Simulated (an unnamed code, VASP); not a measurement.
# Two plane-wave programs on LaFeGe

```
La Ge Fe
1.0
     4.23181    0.00000    0.00000
    -2.11590    3.66485    0.00000
     0.00000    0.00000    4.28578
La Ge Fe
1 1 1
Direct
  0.00000 0.00000 0.00000
  0.66667 0.33333 0.50000
  0.33333 0.66667 0.50000
```

Alike in both runs: task single point; functional PBE; k mesh 7 × 7 × 6; occupations fermi-dirac, width 0.05 eV; collinear spin.

|  | VASP | unnamed code |
| --- | --- | --- |
| version | VASP 6.6.1 | unnamed code |
| potentials or method | VASP PAW PBE potentials, release 64 (La, Ge_d, Fe) | unnamed-code PAW |
| plane-wave cutoff (eV) | 520 | 420 |
| valence electrons in the cell | 33 | 41 |

```csv
,VASP,unnamed code,unnamed code less VASP
gap on the k mesh at the Fermi level (eV),none,none,-
pressure (GPa),-0.4,-0.3,+0.08
"traceless stress, the component that is largest in VASP (GPa)",-0.11,-0.08,+0.034
net moment per atom (μB),0.70,0.71,+0.006
size of the moment on the site where the two differ most (μB),2.18,2.14,-0.038
```

Site moments also hang on the region over which each program counts them. A gap of «none» marks a metal or a gap that the smearing closes. VASP's potentials hold 33 valence electrons a cell and the unnamed code's 41, so a difference there can come from the potentials and not from the codes.

Spin-orbit coupling is off throughout.

How long it took:

|  | VASP | unnamed code |
| --- | --- | --- |
| wall time | not given | 13 s |
| run on | 1 core | 2 threads |
| processor | Intel Xeon Platinum 8259CL (Skylake/Cascade Lake) | Arm Neoverse V1 |
| launch command | `mpirun -np 1 vasp_std > vasp.out` | `dft run input.yaml --threads 2 --pin off --max-ram 5120MiB --backend cpu --events-out ev --progress --plain --runs-dir out` |

Each run was timed once on a host shared with other jobs, which can slow it. A time includes anything else that the run computed. The unnamed code was a development build.
